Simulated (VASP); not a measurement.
Input of a VASP 6.6.1 run:

Contents of INCAR:

```
PREC = Accurate
ENCUT = 520
EDIFF = 1E-7
ISMEAR = -1
SIGMA = 0.1
LREAL = F
LASPH = T
NELM = 150
ALGO = Normal
ISIF = 2
LWAVE = F
LCHARG = T
ISPIN = 2
MAGMOM = 9.1 0
LORBIT = 11
LMAXMIX = 6
GGA = PE
LELF = T
LVHAR = T
NBANDS = 23
```

Contents of KPOINTS:

```
regular mesh
0
Gamma
  6 6 6
```

POSCAR

```
GdO
1.0
    0.0000000000      2.6954924791      2.6954924791
    2.6954924791      0.0000000000      2.6954924791
    2.6954924791      2.6954924791      0.0000000000
Gd O
1 1
Direct
    0.9827100000      0.0027500000      0.0057700000
    0.2134500000      0.2530300000      0.2548900000
```

Potentials or basis: VASP PAW PBE potentials, release 64 (Gd, O).

Launch:

```bash
$ cat potpaw_PBE.64/Gd/POTCAR potpaw_PBE.64/O/POTCAR > POTCAR
$ mpirun -np 1 vasp_std > vasp.out
```

(1) Predict the site moments.

(2) What does it give for the pressure?

(3) Estimate the net moment.

(4) Predict the largest force.

Results:

(1) Gd +6.84; O -0.01 μB.

(2) 0.3 GPa.

(3) 7.52 μB per cell.

(4) 0.177 eV/Å.

Caveat: a cell with one magnetic atom can't hold antiferromagnetic order, which such compounds often take.

The PBE single point behind this (2 atoms in its input) took 9 min of wall time on one MPI rank of Intel Xeon 8259CL. The host was shared, so the time is rough.
